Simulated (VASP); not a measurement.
# Al in VASP: single point with PBE

Aim: the single point of Al with PBE.

All numbers are computed with VASP 6.6.1; they aren't measurements. Logs are shortened: lines on timing, memory, paths and dates and some standing lists are left out, and cuts for length are marked.

### 1 The cell of the first run

The cell holds a slab with vacuum, 3 atoms: a = 2.936 Å, b = 2.936 Å, c = 26.292 Å, α = 90.00°, β = 90.00°, γ = 120.00°.

### 2 Single point, PBE

INCAR

```
SYSTEM = Al
ALGO = Normal
DIPOL = 0.5 0.5 0.676
EDIFF = 1E-6
ENCUT = 400
GGA = PE
GGA_COMPAT = .False.
IDIPOL = 3
ISIF = 2
ISMEAR = 1
LASPH = .True.
LCHARG = .True.
LDIPOL = .True.
LELF = .True.
LREAL = .False.
LVACPOTAV = .True.
LVHAR = .True.
LWAVE = .False.
NBANDS = 12
NELM = 120
NELMDL = -8
PREC = Accurate
SIGMA = 0.1
```

KPOINTS

```
k-points
0
Gamma
  15 15 1
  0 0 0
```

POSCAR

```
Al
1.0
    2.9363250569      0.0000000000      0.0000000000
   -1.4681625285      2.5429320930      0.0000000000
    0.0000000000      0.0000000000     26.2921482302
Al
3
Direct
    0.6666666667      0.3333333333      0.5905282854
    0.3333333333      0.6666666667      0.6757302008
    0.0000000000      1.0000000000      0.7625897736
```

Potentials or basis: VASP PAW PBE potentials, release 64 (Al).

The run is started by

```
$ cat potpaw_PBE.64/Al/POTCAR > POTCAR
$ mpirun -np 1 vasp_std > vasp.out
```

OUTCAR:

```text
SYSTEM = Al
   EDIFF = 1E-6
   ENCUT = 400
   GGA = PE
   ISIF = 2
   ISMEAR = 1
   LASPH = .True.
   LREAL = .False.
   NELM = 120
   NELMDL = -8
   PREC = Accurate

 ion  position               nearest neighbor table
   1  0.667  0.333  0.591-   2 2.81   2 2.81   2 2.81
   2  0.333  0.667  0.676-   1 2.81   1 2.81   1 2.81   3 2.84   3 2.84   3 2.84
   3  0.000  0.000  0.763-   2 2.84   2 2.84   2 2.84

  LATTYP: Found a hexagonal cell.
 ALAT       =     2.9363250569
 C/A-ratio  =     8.9541000130

  Lattice vectors:

 A1 = (   2.9363250569,   0.0000000000,   0.0000000000)
 A2 = (  -1.4681625285,   2.5429320930,   0.0000000000)
 A3 = (   0.0000000000,   0.0000000000,  26.2921482302)

Analysis of symmetry for initial positions (statically):
=====================================================================
 Subroutine PRICEL returns:
 Original cell was already a primitive cell.

 Routine SETGRP: Setting up the symmetry group for a
 hexagonal supercell.

 Subroutine GETGRP returns: Found  6 space group operations
 (whereof  6 operations were pure point group operations)
 out of a pool of 24 trial point group operations.

The static configuration has the point symmetry C_3v.

Analysis of symmetry for dynamics (positions and initial velocities):
=====================================================================
 Subroutine PRICEL returns:
 Original cell was already a primitive cell.

 Routine SETGRP: Setting up the symmetry group for a
 hexagonal supercell.

 Subroutine GETGRP returns: Found  6 space group operations
 (whereof  6 operations were pure point group operations)
 out of a pool of 24 trial point group operations.

The dynamic configuration has the point symmetry C_3v.

 Subroutine INISYM returns: Found  6 space group operations
 (whereof  6 operations are pure point group operations),
 and found     1 'primitive' translations

----------------------------------------------------------------------------------------

                                     Primitive cell

  volume of cell :     196.3202

  direct lattice vectors                    reciprocal lattice vectors
     2.936325057  0.000000000  0.000000000     0.340561750  0.196623418  0.000000000
    -1.468162528  2.542932093  0.000000000     0.000000000  0.393246836  0.000000000
     0.000000000  0.000000000 26.292148230     0.000000000  0.000000000  0.038034169

  length of vectors
     2.936325057  2.936325057 26.292148230     0.393246836  0.393246836  0.038034169

  position of ions in fractional coordinates (direct lattice)
     0.666666667  0.333333333  0.590528285
     0.333333333  0.666666667  0.675730201
     0.000000000  0.000000000  0.762589774

  ion indices of the primitive-cell ions
   primitive index   ion index
                 1           1
                 2           2
                 3           3

----------------------------------------------------------------------------------------

 KPOINTS: k-points

Automatic generation of k-mesh.
 Grid dimensions read from file:
 generate k-points for:   15   15    1

 Generating k-lattice:

  Cartesian coordinates                     Fractional coordinates (reciprocal lattice)
     0.022704117  0.013108228  0.000000000     0.066666667  0.000000000  0.000000000
     0.000000000  0.026216456  0.000000000     0.000000000  0.066666667  0.000000000
     0.000000000  0.000000000  0.038034169     0.000000000  0.000000000  1.000000000

  Length of vectors
     0.026216456  0.026216456  0.038034169

  Shift w.r.t. Gamma in fractional coordinates (k-lattice)
     0.000000000  0.000000000  0.000000000

 Subroutine IBZKPT returns following result:
 ===========================================

 Found     27 irreducible k-points:

 Following reciprocal coordinates:
            Coordinates               Weight
  0.000000  0.000000  0.000000      1.000000
  0.066667 -0.000000  0.000000      6.000000
  0.133333  0.000000  0.000000      6.000000
  0.200000 -0.000000  0.000000      6.000000
  0.266667  0.000000  0.000000      6.000000
  0.333333  0.000000  0.000000      6.000000
[... 16 lines left out ...]
  0.333333  0.200000  0.000000     12.000000
  0.400000  0.200000  0.000000      6.000000
 [... further k-points ...]
   k-points           NKPTS =     27   k-points in BZ     NKDIM =     27   number of bands    NBANDS=     12
   number of dos      NEDOS =    301   number of ions     NIONS =      3
   total plane-waves  NPLWV =  72000
   dimension x,y,z NGX =    20 NGY =   20 NGZ =  180
   dimension x,y,z NGXF=    40 NGYF=   40 NGZF=  360
   ions per type =               3
   NGX,Y,Z   is equivalent  to a cutoff of  11.32, 11.32, 11.38 a.u.
   NGXF,Y,Z  is equivalent  to a cutoff of  22.65, 22.65, 22.76 a.u.
 SYSTEM =  Al
   PREC   = accura    normal or accurate (medium, high low for compatibility)
   ISTART =      0    job   : 0-new  1-cont  2-samecut
   ICHARG =      2    charge: 1-file 2-atom 10-const
   ISPIN  =      1    spin polarized calculation?
   LNONCOLLINEAR =      F non collinear calculations
   LSORBIT =      F    spin-orbit coupling
   LASPH  =      T    aspherical Exc in radial PAW
   ENCUT  =  400.0 eV  29.40 Ry    5.42 a.u.   4.79  4.79 42.88*2*pi/ulx,y,z
   NELM   =    120;   NELMIN=  2; NELMDL= -8     # of ELM steps
   EDIFF  = 0.1E-05   stopping-criterion for ELM
   LREAL  =      F    real-space projection
   EDIFFG = 0.1E-04   stopping-criterion for IOM
   NSW    =      0    number of steps for IOM
   IBRION =     -1    ionic relax: 0-MD 1-quasi-New 2-CG
   NFREE  =      0    steps in history (QN), initial steepest desc. (CG)
   ISIF   =      2    stress and relaxation
   ISYM   =      2    0-nonsym 1-usesym 2-fastsym
   POTIM  = 0.5000    time-step for ionic-motion
   TEBEG  =    0.0;   TEEND  =   0.0 temperature during run
   PSTRESS=    0.0 pullay stress
   NELECT =       9.0000    total number of electrons
   NUPDOWN=      -1.0000    fix difference up-down
   EMIN   =  10.00;   EMAX   =-10.00  energy-range for DOS
   EFERMI =   0.00;   METHOD = LEGACY
   ISMEAR =     1;   SIGMA  =   0.10  broadening in eV -4-tet -1-fermi 0-gaus
   EFERMI_NEDOS =   21; number of points for ismear=-14 and -15
   IALGO  =     38    algorithm
   IMIX   =      4    mixing-type and parameters
     AMIX     =   0.40;   BMIX     =  1.00
     AMIX_MAG =   1.60;   BMIX_MAG =  1.00
  volume/ion in A,a.u.               =      65.44       441.61
  Fermi-wavevector in a.u.,A,eV,Ry     =   0.585914  1.107217  4.670818  0.343295
  Thomas-Fermi vector in A             =   1.632191
   LORBIT       =      0    0 simple, 1 ext, 2 COOP (PROOUT), +10 PAW based schemes
   GGA     = PE    functional components
   LHFCALC =     F    Hartree Fock is set to
   AEXX    =    0.0000 exact exchange contribution
   IVDW    =     0    specifies the selected vdW correction
   LEPSILON=     F    determine dielectric tensor
   LRPA    =     F    only Hartree local field effects (RPA)
 non-spin polarized calculation
 Methfessel and Paxton  Order N= 1 SIGMA  =   0.10
  energy-cutoff  :      400.00
  volume of cell :      196.32
 maximum number of plane-waves:      3589
 NGX is ok and might be reduce to    20

 dipolmoment           0.000000      0.000000      0.000836 electrons x Angstroem

 number of electron       9.0000000 magnetization

 dipolmoment           0.000000      0.000000     -0.000597 electrons x Angstroem

 Free energy of the ion-electron system (eV)
  ---------------------------------------------------
  ext. energy  EPLUGINS =         0.00000000
  ---------------------------------------------------
  free energy    TOTEN  =       -10.44279173 eV

  energy without entropy =      -10.44087734  energy(sigma->0) =      -10.44215360

 E-fermi :  -0.9078     XC(G=0):  -3.3285

 val. band max:       -0.9715001955   @ k =   0.4667   0.0667   0.0000
 cond. band min:      -0.8869833220   @ k =   0.3333   0.2667   0.0000
 fundamental gap:      0.0845168735
 Fermi energy:        -0.9077989533

 k-point     1 :       0.0000    0.0000    0.0000
  band No.  band energies     occupation
      1     -11.3152      2.00000
      2      -9.5337      2.00000
      3      -6.7220      2.00000
      4      -3.6870      2.00000
      5      -0.0779     -0.00000
      6       2.2337      0.00000
      7       2.9554      0.00000
      8       3.4717      0.00000
      9       3.6501      0.00000
     10       4.9574      0.00000
     11       4.9866      0.00000
     12       6.9066      0.00000

 k-point     2 :       0.0667   -0.0000    0.0000
  band No.  band energies     occupation
      1     -11.2139      2.00000
      2      -9.4331      2.00000
      3      -6.6216      2.00000
      4      -3.5916      2.00000
      5       0.0171     -0.00000
      6       2.3321      0.00000
      7       3.0574      0.00000
      8       3.5731      0.00000
      9       3.7501      0.00000
     10       5.0506      0.00000
     11       5.0859      0.00000
     12       6.9618      0.00000

 k-point     3 :       0.1333    0.0000    0.0000
  band No.  band energies     occupation
      1     -10.9102      2.00000
      2      -9.1319      2.00000
      3      -6.3212      2.00000
      4      -3.3059      2.00000
      5       0.2984     -0.00000
      6       2.6208      0.00000
      7       3.3616      0.00000
      8       3.8725      0.00000
      9       4.0384      0.00000
     10       4.9757      0.00000
     11       5.3709      0.00000
     12       5.4877      0.00000

 k-point     4 :       0.2000   -0.0000    0.0000
  band No.  band energies     occupation
      1     -10.4055      2.00000
      2      -8.6312      2.00000
      3      -5.8226      2.00000
      4      -2.8311      2.00000
      5       0.7379     -0.00000
      6       2.6385      0.00000
      7       3.2510      0.00000
      8       3.8868      0.00000
      9       4.3637      0.00000
     10       4.3992      0.00000
     11       4.5949      0.00000
     12       5.8268      0.00000

 k-point     5 :       0.2667    0.0000    0.0000
  band No.  band energies     occupation
      1      -9.7018      2.00000
      2      -7.9335      2.00000
      3      -5.1300      2.00000
      4      -2.1735      2.00000
      5       0.4277     -0.00000
      6       1.5307      0.00000
      7       2.3232      0.00000
      8       3.8421      0.00000
      9       4.5957      0.00000
     10       4.8721      0.00000
     11       5.1034      0.00000
     12       5.3155      0.00000
[... 228 lines left out ...]
      1      -8.6028      2.00000
      2      -6.8448      2.00000
      3      -4.0569      2.00000
      4      -1.1794      2.00084
      5       0.1013     -0.00000
      6       0.1789     -0.00000
      7       1.5989      0.00000
      8       1.9781      0.00000
      9       2.8895      0.00000
     10       4.3099      0.00000
     11       4.7706      0.00000
     12       5.1776      0.00000

 k-point    22 :       0.2667    0.2000    0.0000
  band No.  band energies     occupation
      1      -7.6110      2.00000
      2      -5.8644      2.00000
      3      -3.1238      2.00000
      4      -1.7629      2.00000
      5      -0.4876     -0.00000
      6      -0.1787     -0.00000
      7       0.1276     -0.00000
      8       1.4064      0.00000
      9       2.7901      0.00000
     10       3.6140      0.00000
     11       4.1588      0.00000
     12       5.6909      0.00000

 k-point    23 :       0.3333    0.2000    0.0000
  band No.  band energies     occupation
      1      -6.4304      2.00000
      2      -4.7067      2.00000
      3      -3.5415      2.00000
      4      -2.0469      2.00000
      5      -1.6180      2.00000
      6      -0.6554     -0.00208
      7       0.8686     -0.00000
      8       0.9609     -0.00000
      9       1.4803      0.00000
     10       3.6032      0.00000
     11       4.0533      0.00000
     12       4.9668      0.00000

 k-point    24 :       0.4000    0.2000    0.0000
  band No.  band energies     occupation
      1      -5.0844      2.00000
      2      -5.0532      2.00000
      3      -3.5858      2.00000
      4      -3.0759      2.00000
      5      -0.9759      1.90579
      6      -0.6897     -0.00854
      7      -0.1000     -0.00000
      8       1.0748     -0.00000
      9       2.2859      0.00000
     10       2.4404      0.00000
     11       3.8632      0.00000
     12       5.6433      0.00000

 [... further k-points ...]

------------------------ aborting loop because EDIFF is reached ----------------------------------------

  FORCE on cell =-STRESS in cart. coord.  units (eV):
  Direction    XX          YY          ZZ          XY          YZ          ZX
  --------------------------------------------------------------------------------------
  -------------------------------------------------------------------------------------
  Total       -2.3678458     -2.3678458      0.7396878      0.0000000      0.0000000      0.0000000
  in kB      -19.3240892    -19.3240892      6.0366234      0.0000000      0.0000000      0.0000000
  external PRESSURE =     -10.8705183 kB  Pullay stress =       0.0000000 kB

 VOLUME and BASIS-vectors are now :
 -----------------------------------------------------------------------------
  energy-cutoff  :      400.00
  volume of cell :      196.32
      direct lattice vectors                 reciprocal lattice vectors
     2.936325057  0.000000000  0.000000000     0.340561750  0.196623418  0.000000000
    -1.468162528  2.542932093  0.000000000     0.000000000  0.393246836  0.000000000
     0.000000000  0.000000000 26.292148230     0.000000000  0.000000000  0.038034169

 POSITION                                       TOTAL-FORCE (eV/Angst)
 -----------------------------------------------------------------------------------
      1.46816      0.84764     15.52626         0.000000     -0.000000     -0.231166
     -0.00000      1.69529     17.76640         0.000000      0.000000      0.131384
      0.00000      0.00000     20.05012        -0.000000      0.000000      0.099783
 -----------------------------------------------------------------------------------
    total drift:                               -0.000000      0.000000     -0.000012

  FREE ENERGIE OF THE ION-ELECTRON SYSTEM (eV)
  ---------------------------------------------------
  free  energy   TOTEN  =       -10.4427917317 eV

  energy  without entropy=      -10.4408773382  energy(sigma->0) =      -10.44215360

 vacuum level on the upper side and lower side of the slab         3.093         3.107
```

Wall time 1.9 min (1 thread of Intel Xeon (Emerald Rapids), shared host); peak memory 0.25 GiB.

What came out:

* Free energy: -10.4428 eV
* Largest force: 0.231 eV/Å
* Band gap on the k mesh: zero (an odd number of electrons rules out a gap without spin polarisation)

Forces in eV/Å, atoms in the order of the input:
```
Al   0.000  0.000 -0.231
Al   0.000  0.000  0.131
Al   0.000  0.000  0.100
```

The gap in the log of VASP goes by the Fermi energy; the results here count the filled bands.